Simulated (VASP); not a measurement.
# Mg8HO8 (a cell with a defect) in VASP: single point with PBEsol

Aim: the single point of Mg8HO8 (a cell with a defect) with PBEsol.

Program: VASP 6.6.1. These are calculated values, not measurements. Logs are shortened: lines on timing, memory, paths and dates and some standing lists are left out, and cuts for length are marked.

### 1 The cell of the first run

The cell holds a defect, 17 atoms: a = 6.234 Å, b = 6.234 Å, c = 6.234 Å, α = 60.00°, β = 60.00°, γ = 60.00°.

### 2 Single point, PBEsol

INCAR reads:

```
SYSTEM = Mg8HO8
ALGO = Normal
EDIFF = 1E-6
ENCUT = 520
GGA = PS
ISIF = 2
ISMEAR = 0
LASPH = .TRUE.
LCHARG = .FALSE.
LREAL = Auto
LWAVE = .FALSE.
NBANDS = 46
NELECT = 64.0
NELM = 80
PREC = Accurate
SIGMA = 0.05
```

KPOINTS reads:

```
k-points
0
G
  2 2 2
  0 0 0
```

POSCAR reads:

```
Mg8HO8
1.0
    0.0000000000      4.4080000000      4.4080000000
    4.4080000000      0.0000000000      4.4080000000
    4.4080000000      4.4080000000      0.0000000000
Mg O H
8 8 1
Direct
    0.0005342559     -0.0100943739      0.0042087114
    0.0394208258     -0.0076320327      0.4973241833
    0.0226508621      0.4900952813     -0.0050680581
    0.0003914474      0.4992845962      0.4949840064
    0.5087476180     -0.0107074637     -0.0120357305
    0.4662607759     -0.0080944873      0.4969340971
    0.4872184664      0.4900281307     -0.0051000454
    0.5086260209      0.4831096869      0.4942290154
    0.2547260662      0.2403596869      0.2451328267
    0.2379537205      0.2495542196      0.7544618875
    0.2722327586      0.7302574864      0.2350934664
    0.2547247051      0.7401972550      0.7452737069
    0.7551828494      0.1899770871      0.2946200091
    0.7531222777      0.2494661978      0.7543963249
    0.7572109800      0.7303235027      0.2351805808
    0.7552110935      0.7896371370      0.6948810118
    0.7567493194      0.9883867967      0.4930873412
```

Potentials or basis: VASP PAW PBE potentials, release 64 (Mg, O, H).

Run with:

```sh
$ cat potpaw_PBE.64/Mg/POTCAR potpaw_PBE.64/O/POTCAR potpaw_PBE.64/H/POTCAR > POTCAR
$ mpirun -np 1 vasp_std > vasp.out
```

OUTCAR:

```text
SYSTEM = Mg8HO8
   EDIFF = 1E-6
   ENCUT = 520
   GGA = PS
   ISIF = 2
   ISMEAR = 0
   LASPH = .TRUE.
   LREAL = Auto
   NELECT = 64.0
   NELM = 80
   PREC = Accurate

 ion  position               nearest neighbor table
   1  0.001  0.990  0.004-  13 2.18  10 2.19  14 2.19  11 2.22  15 2.22  12 2.24   2 3.04   6 3.04
                             4 3.06   7 3.08   3 3.08   5 3.12   5 3.12   3 3.16   7 3.16   4 3.17
   2  0.039  0.992  0.497-  17 1.79  12 2.05   9 2.05  13 2.18  16 2.18  14 2.27  11 2.32   6 2.66
                             1 3.04   4 3.04   8 3.06   5 3.06   3 3.12   3 3.12   5 3.19   8 3.19
   3  0.023  0.490  0.995-  15 2.12  10 2.13  12 2.13   9 2.13  16 2.51  13 2.51   7 2.90   8 3.08
                             1 3.08   5 3.08   4 3.08   2 3.12   2 3.12   4 3.16   5 3.16   1 3.16
   4  0.000  0.499  0.495-  16 2.18  10 2.19  14 2.19  11 2.22  15 2.22   9 2.24   2 3.04   6 3.04
                             1 3.06   7 3.08   3 3.08   8 3.12   8 3.12   3 3.16   7 3.16   1 3.17
   5  0.509  0.989  0.988-  11 2.19  15 2.19  16 2.19  10 2.23  14 2.23   9 2.24   6 3.06   2 3.06
                             7 3.08   3 3.08   8 3.08   1 3.12   1 3.12   8 3.16   3 3.16   7 3.16
   6  0.466  0.992  0.497-  17 1.79  12 2.05   9 2.05  16 2.18  13 2.18  10 2.28  15 2.31   2 2.66
                             1 3.04   4 3.04   8 3.06   5 3.06   7 3.12   7 3.12   5 3.19   8 3.19
   7  0.487  0.490  0.995-  11 2.12  14 2.13  12 2.13   9 2.13  16 2.51  13 2.51   3 2.90   1 3.08
                             8 3.08   5 3.08   4 3.08   6 3.12   6 3.12   5 3.16   8 3.16   4 3.16
   8  0.509  0.483  0.494-  11 2.19  15 2.19  13 2.19  10 2.23  14 2.23  12 2.24   6 3.06   2 3.06
                             3 3.08   7 3.08   5 3.08   4 3.12   4 3.12   5 3.16   7 3.16   3 3.16
   9  0.255  0.240  0.245-   2 2.05   6 2.05   7 2.13   3 2.13   5 2.24   4 2.24
  10  0.238  0.250  0.754-   3 2.13   4 2.19   1 2.19   8 2.23   5 2.23   6 2.28
  11  0.272  0.730  0.235-   7 2.12   8 2.19   5 2.19   1 2.22   4 2.22   2 2.32
  12  0.255  0.740  0.745-   6 2.05   2 2.05   7 2.13   3 2.13   8 2.24   1 2.24
  13  0.755  0.190  0.295-  17 1.25   2 2.18   1 2.18   6 2.18   8 2.19   3 2.51   7 2.51
  14  0.753  0.249  0.754-   7 2.13   4 2.19   1 2.19   5 2.23   8 2.23   2 2.27
  15  0.757  0.730  0.235-   3 2.12   5 2.19   8 2.19   1 2.22   4 2.22   6 2.31
  16  0.755  0.790  0.695-  17 1.25   4 2.18   6 2.18   2 2.18   5 2.19   3 2.51   7 2.51
  17  0.757  0.988  0.493-  13 1.25  16 1.25   2 1.79   6 1.79

  LATTYP: Found a face centered cubic cell.
 ALAT       =     8.8160000000

  Lattice vectors:

 A1 = (   0.0000000000,   4.4080000000,   4.4080000000)
 A2 = (   4.4080000000,   0.0000000000,   4.4080000000)
 A3 = (   4.4080000000,   4.4080000000,   0.0000000000)

Analysis of symmetry for initial positions (statically):
=====================================================================
 Subroutine PRICEL returns:
 Original cell was already a primitive cell.

 Routine SETGRP: Setting up the symmetry group for a
 face centered cubic supercell.

 Subroutine GETGRP returns: Found  1 space group operations
 (whereof  1 operations were pure point group operations)
 out of a pool of 48 trial point group operations.

The static configuration has the point symmetry C_1 .

Analysis of symmetry for dynamics (positions and initial velocities):
=====================================================================
 Subroutine PRICEL returns:
 Original cell was already a primitive cell.

 Routine SETGRP: Setting up the symmetry group for a
 face centered cubic supercell.

 Subroutine GETGRP returns: Found  1 space group operations
 (whereof  1 operations were pure point group operations)
 out of a pool of 48 trial point group operations.

The dynamic configuration has the point symmetry C_1 .

 Subroutine INISYM returns: Found  1 space group operations
 (whereof  1 operations are pure point group operations),
 and found     1 'primitive' translations

----------------------------------------------------------------------------------------

                                     Primitive cell

  volume of cell :     171.2990

  direct lattice vectors                    reciprocal lattice vectors
     0.000000000  4.408000000  4.408000000    -0.113430127  0.113430127  0.113430127
     4.408000000  0.000000000  4.408000000     0.113430127 -0.113430127  0.113430127
     4.408000000  4.408000000  0.000000000     0.113430127  0.113430127 -0.113430127

  length of vectors
     6.233853383  6.233853383  6.233853383     0.196466743  0.196466743  0.196466743

  position of ions in fractional coordinates (direct lattice)
     0.000534256  0.989905626  0.004208711
     0.039420826  0.992367967  0.497324183
[... 48 lines left out ...]
     0.056715064 -0.056715064  0.056715064     0.000000000  0.500000000  0.000000000
     0.056715064  0.056715064 -0.056715064     0.000000000  0.000000000  0.500000000

  Length of vectors
     0.098233372  0.098233372  0.098233372

  Shift w.r.t. Gamma in fractional coordinates (k-lattice)
     0.000000000  0.000000000  0.000000000

 Subroutine IBZKPT returns following result:
 ===========================================

 Found      8 irreducible k-points:

 Following reciprocal coordinates:
            Coordinates               Weight
  0.000000  0.000000  0.000000      1.000000
  0.500000  0.000000  0.000000      1.000000
  0.000000  0.500000  0.000000      1.000000
  0.000000  0.000000  0.500000      1.000000
  0.500000  0.500000  0.500000      1.000000
  0.500000  0.500000  0.000000      1.000000
  0.000000  0.500000  0.500000      1.000000
  0.500000  0.000000  0.500000      1.000000
   k-points           NKPTS =      8   k-points in BZ     NKDIM =      8   number of bands    NBANDS=     46
   number of dos      NEDOS =    301   number of ions     NIONS =     17
   total plane-waves  NPLWV = 110592
   dimension x,y,z NGX =    48 NGY =   48 NGZ =   48
   dimension x,y,z NGXF=    96 NGYF=   96 NGZF=   96
   ions per type =               8   8   1
   NGX,Y,Z   is equivalent  to a cutoff of  12.80, 12.80, 12.80 a.u.
   NGXF,Y,Z  is equivalent  to a cutoff of  25.60, 25.60, 25.60 a.u.
 SYSTEM =  Mg8HO8
   PREC   = accura    normal or accurate (medium, high low for compatibility)
   ISTART =      0    job   : 0-new  1-cont  2-samecut
   ICHARG =      2    charge: 1-file 2-atom 10-const
   ISPIN  =      1    spin polarized calculation?
   LNONCOLLINEAR =      F non collinear calculations
   LSORBIT =      F    spin-orbit coupling
   LASPH  =      T    aspherical Exc in radial PAW
   ENCUT  =  520.0 eV  38.22 Ry    6.18 a.u.  11.59 11.59 11.59*2*pi/ulx,y,z
   NELM   =     80;   NELMIN=  2; NELMDL= -5     # of ELM steps
   EDIFF  = 0.1E-05   stopping-criterion for ELM
   LREAL  =      T    real-space projection
   EDIFFG = 0.1E-04   stopping-criterion for IOM
   NSW    =      0    number of steps for IOM
   IBRION =     -1    ionic relax: 0-MD 1-quasi-New 2-CG
   NFREE  =      0    steps in history (QN), initial steepest desc. (CG)
   ISIF   =      2    stress and relaxation
   ISYM   =      2    0-nonsym 1-usesym 2-fastsym
   POTIM  = 0.5000    time-step for ionic-motion
   TEBEG  =    0.0;   TEEND  =   0.0 temperature during run
   PSTRESS=    0.0 pullay stress
   NELECT =      64.0000    total number of electrons
   NUPDOWN=      -1.0000    fix difference up-down
   EMIN   =  10.00;   EMAX   =-10.00  energy-range for DOS
   EFERMI =   0.00;   METHOD = LEGACY
   ISMEAR =     0;   SIGMA  =   0.05  broadening in eV -4-tet -1-fermi 0-gaus
   EFERMI_NEDOS =   21; number of points for ismear=-14 and -15
   IALGO  =     38    algorithm
   IMIX   =      4    mixing-type and parameters
     AMIX     =   0.40;   BMIX     =  1.00
     AMIX_MAG =   1.60;   BMIX_MAG =  1.00
  volume/ion in A,a.u.               =      10.08        68.00
  Fermi-wavevector in a.u.,A,eV,Ry     =   1.179098  2.228172 18.915800  1.390272
  Thomas-Fermi vector in A             =   2.315415
   LORBIT       =      0    0 simple, 1 ext, 2 COOP (PROOUT), +10 PAW based schemes
   GGA     = PS    functional components
   LHFCALC =     F    Hartree Fock is set to
   AEXX    =    0.0000 exact exchange contribution
   IVDW    =     0    specifies the selected vdW correction
   LEPSILON=     F    determine dielectric tensor
   LRPA    =     F    only Hartree local field effects (RPA)
 non-spin polarized calculation
 Gauss-broadening in eV      SIGMA  =   0.05
  energy-cutoff  :      520.00
  volume of cell :      171.30
 maximum number of plane-waves:      4645
 NGX is ok and might be reduce to    48

 number of electron      64.0000003 magnetization

 Free energy of the ion-electron system (eV)
  ---------------------------------------------------
  ext. energy  EPLUGINS =         0.00000000
  ---------------------------------------------------
  free energy    TOTEN  =      -105.04670305 eV

  energy without entropy =     -105.04670305  energy(sigma->0) =     -105.04670305

 E-fermi :   2.4270     XC(G=0): -10.6227

 val. band max:        2.1705615090   @ k =   0.0000   0.0000   0.0000
 cond. band min:       5.4581505509   @ k =   0.0000   0.0000   0.0000
 fundamental gap:      3.2875890419
 Fermi energy:         2.4270226586

 k-point     1 :       0.0000    0.0000    0.0000
  band No.  band energies     occupation
      1     -15.5321      2.00000
      2     -14.1125      2.00000
      3     -13.9261      2.00000
      4     -13.6095      2.00000
      5     -13.2013      2.00000
      6     -13.0940      2.00000
[... 365 lines left out ...]
     43      12.7472      0.00000
     44      12.8434      0.00000
 [bands above 44 left out]

------------------------ aborting loop because EDIFF is reached ----------------------------------------

  FORCE on cell =-STRESS in cart. coord.  units (eV):
  Direction    XX          YY          ZZ          XY          YZ          ZX
  --------------------------------------------------------------------------------------
  -------------------------------------------------------------------------------------
  Total      -23.1843965    -18.8148507    -18.8138379      0.0125346      5.8473315      0.0062258
  in kB     -216.8461044   -175.9772822   -175.9678096      0.1172376     54.6907080      0.0582303
  external PRESSURE =    -189.5970654 kB  Pullay stress =       0.0000000 kB

 VOLUME and BASIS-vectors are now :
 -----------------------------------------------------------------------------
  energy-cutoff  :      520.00
  volume of cell :      171.30
      direct lattice vectors                 reciprocal lattice vectors
     0.000000000  4.408000000  4.408000000    -0.113430127  0.113430127  0.113430127
     4.408000000  0.000000000  4.408000000     0.113430127 -0.113430127  0.113430127
     4.408000000  4.408000000  0.000000000     0.113430127  0.113430127 -0.113430127

 POSITION                                       TOTAL-FORCE (eV/Angst)
 -----------------------------------------------------------------------------------
      4.38206      0.02091      4.36586        -0.003403     -0.009666      0.005909
      6.56656      2.36597      4.54812        -0.003609      0.011989      0.014466
      6.54600      4.48551      2.26019        -0.005979      0.017931      0.012346
      4.38274      2.18362      2.20257        -0.009552      0.007241     -0.007880
      8.71575      6.59751      6.60336         0.011423     -0.002219      0.005504
      6.56280      4.24576      6.42760        -0.003405     -0.015960     -0.010408
[... 9 lines left out ...]
      6.54376      6.39201      6.80969        -0.000412      0.023497     -0.025531
      6.53034      5.50928      7.69256         0.009550     -0.003776      0.002981
 -----------------------------------------------------------------------------------
    total drift:                                0.010787     -0.009035      0.008534

  FREE ENERGIE OF THE ION-ELECTRON SYSTEM (eV)
  ---------------------------------------------------
  free  energy   TOTEN  =      -105.0467030468 eV

  energy  without entropy=     -105.0467030468  energy(sigma->0) =     -105.04670305
```

It took 2.6 min on 1 thread of AMD EPYC 7R43 (Zen 3), shared host; peak memory 0.3 GiB.

What came out:

| Quantity | Value |
| --- | --- |
| Free energy | -105.0467 eV |
| Largest force | 0.035 eV/Å |

Forces on the atoms (eV/Å):
```
Mg  -0.003 -0.010  0.006
Mg  -0.004  0.012  0.014
Mg  -0.006  0.018  0.012
Mg  -0.010  0.007 -0.008
Mg   0.011 -0.002  0.006
Mg  -0.003 -0.016 -0.010
Mg  -0.008 -0.011 -0.016
Mg   0.007  0.007 -0.002
O    0.003  0.002 -0.003
O    0.001  0.001  0.004
O   -0.002  0.002  0.001
O    0.002 -0.001  0.000
O   -0.001 -0.023  0.022
O    0.003 -0.003 -0.003
O    0.000 -0.002  0.000
O    0.000  0.023 -0.026
H    0.010 -0.004  0.003
```

Levels at points of the mesh, in eV from the Fermi level:
| k point | band 30 | band 31 | band 32 | band 33 | band 34 | band 35 |
| --- | --- | --- | --- | --- | --- | --- |
| (0.00, 0.00, 0.00) | -0.32 | -0.29 | -0.26 | 3.03 | 5.89 | 6.78 |
| (0.50, 0.00, 0.00) | -0.51 | -0.45 | -0.44 | 4.92 | 5.57 | 7.32 |
| (0.00, 0.50, 0.00) | -0.57 | -0.41 | -0.41 | 5.42 | 5.59 | 7.59 |
| (0.00, 0.00, 0.50) | -0.57 | -0.41 | -0.41 | 5.42 | 5.59 | 7.59 |
| (0.50, 0.50, 0.50) | -0.51 | -0.45 | -0.44 | 4.92 | 5.57 | 7.32 |
| (0.50, 0.50, 0.00) | -0.79 | -0.77 | -0.71 | 6.05 | 6.42 | 7.37 |
| (0.00, 0.50, 0.50) | -0.58 | -0.46 | -0.46 | 5.42 | 6.49 | 7.07 |
| (0.50, 0.00, 0.50) | -0.79 | -0.77 | -0.71 | 6.05 | 6.42 | 7.37 |

Caveat: the k points lie up to 0.62 Å⁻¹ apart; the cell carries a net charge on a neutralising background, which shifts energy and pressure; the cell is charged against a uniform background, so pressure and absolute levels hang on convention; the PAW data sets were made with another functional, which shifts forces and pressure a little.
